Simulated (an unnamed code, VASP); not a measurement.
Ge5Br: VASP beside the unnamed code

File INCAR:

```
ALGO = Fast ; EDIFF = 1E-7
EDIFFG = -0.04 ; ENCUT = 600
GGA = PE ; IBRION = 2
ISIF = 3 ; ISMEAR = 0
LASPH = True ; LCHARG = False
LREAL = False ; LWAVE = False
NELM = 60 ; NSW = 90
PREC = Accurate ; SIGMA = 0.1
```

Contents of KPOINTS:

```
k-points
0
Gamma
  6 6 4
```

The input POSCAR:

```
Ge5Br
1.0
    5.6516902873      0.0000000000      0.0000000000
   -2.8258451437      4.8945073632      0.0000000000
    0.0000000000      0.0000000000      4.6763746368
Ge Br
5 1
Direct
    0.3333333333      0.6666666667      0.5000000000
    0.0000000000      0.5765012460      0.0000000000
    0.5765012460      0.0000000000      0.0000000000
    0.4234987540      0.4234987540      0.0000000000
    0.6666666667      0.3333333333      0.5000000000
    0.0000000000      0.0000000000      0.5000000000
```

Input for the unnamed code:

```yaml
crystal:
  lattice:
    - [5.6516902873, 0.0, 0.0]
    - [-2.8258451437, 4.8945073632, 0.0]
    - [0.0, 0.0, 4.6763746368]
  atoms:
    - { symbol: Ge, position: [0.3333333333, 0.6666666667, 0.5] }
    - { symbol: Ge, position: [0.0, 0.576501246, 0.0] }
    - { symbol: Ge, position: [0.576501246, 0.0, 0.0] }
    - { symbol: Ge, position: [0.423498754, 0.423498754, 0.0] }
    - { symbol: Ge, position: [0.6666666667, 0.3333333333, 0.5] }
    - { symbol: Br, position: [0.0, 0.0, 0.5] }
basis:
  ecutwfc: 420
kpoints:
  mp_grid: { grid: [6, 6, 4] }
hamiltonian:
  xc: pbe
scf:
  occupations: { method: gaussian, width: 0.1 }
  lower_state_search: "off"
output:
  forces: true
  stress: true
  eigenvalues: true
relax:
  adjacent_minimum: "off"
  f_tol: 0.04
  max_steps: 70
  cell: { stress_tol: 0.4 }
```

Change from the starting cell: species swapped into the La5Mg type (P-62m, No. 189).

Alike in both runs: task relaxation of cell and atoms; functional PBE; k mesh 6 × 6 × 4; occupations gaussian, width 0.1 eV; no spin polarisation.

|  | VASP | unnamed code |
| --- | --- | --- |
| version | VASP 6.6.1 | unnamed code |
| potentials or method | VASP PAW PBE potentials, release 64 (Ge_d, Br) | scalar-relativistic, plane waves, PAW |
| plane-wave cutoff (eV) | 600 | 420 |
| valence electrons in the cell | 77 | 77 |

VASP gave:

| Item | Value |
| --- | --- |
| gap on the k mesh at the Fermi level, each at its own relaxed structure (eV) | none |
| relaxed volume (Å³/atom) | 21.62 |
| relaxed length of the cell vector where the two differ most in proportion (Å) | 5.473 |

Which values does the unnamed code return?

gap on the k mesh at the Fermi level, each at its own relaxed structure (eV): none; relaxed volume (Å³/atom): 21.71; relaxed length of the cell vector where the two differ most in proportion (Å): 5.486.

A gap of «none» marks a metal or a gap that the smearing closes.

Run times:

- unnamed code: 115 s of wall time on 1 thread of an Intel Xeon Platinum 8259CL (Skylake/Cascade Lake), started by `dft run input.yaml --threads 1 --pin off --max-ram 2560MiB --backend cpu --events-out ev --progress --plain --runs-dir out`.

Each time is that of a single run on a host shared with other jobs, which can slow it. The unnamed code's time covers its whole relaxation, of 8 steps. The unnamed code was a development build. These times show the scale of the cost.
